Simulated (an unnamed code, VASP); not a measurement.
Two plane-wave programs on C

```
C
1.0
     0.00000    1.79518    1.79518
     1.79518    0.00000    1.79518
     1.79518    1.79518    0.00000
C
2
Direct
  0.75000 0.75000 0.75000
  0.50000 0.50000 0.50000
```

Alike in both runs: task single point; functional r2SCAN; dispersion rVV10; k mesh 13 × 13 × 13; occupations fermi-dirac, width 0.05 eV; no spin polarisation.

|  | VASP | unnamed code |
| --- | --- | --- |
| version | VASP 6.6.1 | unnamed code |
| potentials or method | VASP PAW PBE potentials, release 64 (C_h) | unnamed-code PAW |
| plane-wave cutoff (eV) | 1430 | 500 |
| valence electrons in the cell | 8 | 8 |

VASP gave:

* gap on the k mesh at the Fermi level (eV): 4.29
* least direct gap on the mesh (eV): 5.82
* pressure (GPa): -12.5

Q: Which values does the unnamed code return?

A: gap on the k mesh at the Fermi level (eV): 4.29; least direct gap on the mesh (eV): 5.82; pressure (GPa): -11.8.

VASP's potentials were made for PBE, not for r2SCAN.

Noted on the unnamed code's run: odd divisions of the mesh miss points on the zone boundary, where band edges often lie, so the gap on the mesh can be too wide.

Cost of the runs:

|  | VASP | unnamed code |
| --- | --- | --- |
| wall time | not given | 1 s |
| run on | 1 core | 2 threads |
| processor | AMD EPYC 9R45 (Zen 5) | Arm Neoverse V2 |
| launch command | `mpirun -np 1 vasp_std > vasp.out` | `dft run input.yaml --threads 2 --pin off --max-ram 5120MiB --backend cpu --events-out ev --progress --plain --runs-dir out` |

Each time is that of a single run on a shared host, so it is rough. A run may also have computed things that aren't shown. The unnamed code was a development build.
